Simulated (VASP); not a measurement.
Crystal: Al2Pt.

```
Al Pt
1.0
     4.82316    0.00000    0.00000
    -2.41158    4.17698    0.00000
     0.00000    0.00000    2.49470
Al Pt
2 1
Direct
  0.00000 0.00000 0.52516
  0.33333 0.66667 0.25525
  0.66667 0.33333 0.20775
```

The cell was generated, and may not be a known phase.

* Program: VASP 6.6.1
* Task: relaxation of cell and atoms
* Functional: PBE
* Potentials or basis: VASP PAW PBE potentials, release 64 (Al, Pt)
* Cutoff: 500 eV
* k mesh: 5 × 5 × 8
* Occupations: gaussian, width 0.2 eV
* Spin: no spin polarisation

At the start: pressure 3.4 GPa; volume 16.75 Å³/atom.

Q: How do energy, volume and symmetry change on relaxing?

A: Over 13 steps the energy falls by 381.2 meV/atom and the volume is 15.66 Å³/atom (-6.5 %); space group P3m1 (No. 156, to 0.1 Å) before and after.

The path:
```csv
step,energy change (eV),largest force (eV/Å),pressure (GPa),volume (Å³)
1,0.0000,0.3914,3.44,50.26
2,-0.8388,0.5315,-6.91,51.96
3,-0.8337,0.5103,-7.08,51.86
4,-0.9011,0.7566,5.78,46.70
5,-0.9296,0.6310,0.55,48.38
6,-0.9640,0.5981,0.57,48.17
7,-1.0546,0.4839,0.73,47.52
8,-1.1346,0.0957,2.07,46.23
9,-1.0827,0.1671,-6.30,49.53
10,-1.1393,0.0903,-0.07,46.95
11,-1.1393,0.0904,-0.02,46.93
12,-1.1408,0.0868,-0.02,46.94
13,-1.1435,0.0740,0.04,46.98
```

Final structure:
```cif
data_structure
_symmetry_space_group_name_H-M 'P 1'
_symmetry_Int_Tables_number 1
_cell_length_a 4.3602
_cell_length_b 4.3602
_cell_length_c 2.8534
_cell_angle_alpha 90.000
_cell_angle_beta 90.000
_cell_angle_gamma 120.000
_cell_volume 46.98
loop_
_atom_site_label
_atom_site_type_symbol
_atom_site_fract_x
_atom_site_fract_y
_atom_site_fract_z
_atom_site_occupancy
Al1 Al 0.00000 0.00000 0.64023 1
Al2 Al 0.33333 0.66667 0.14143 1
Pt1 Pt 0.66667 0.33333 0.20651 1
```

Caveat: the relaxation stopped at a loose force limit of 0.08 eV/Å, so its end isn't a converged minimum.

Time and hardware: the PBE cell relaxation behind this (3 atoms in its input) took 1.7 min (wall time) on one MPI rank of Intel Xeon 8259CL. The command was `mpirun -np 1 vasp_std > vasp.out`. The host was shared, so the time is rough.
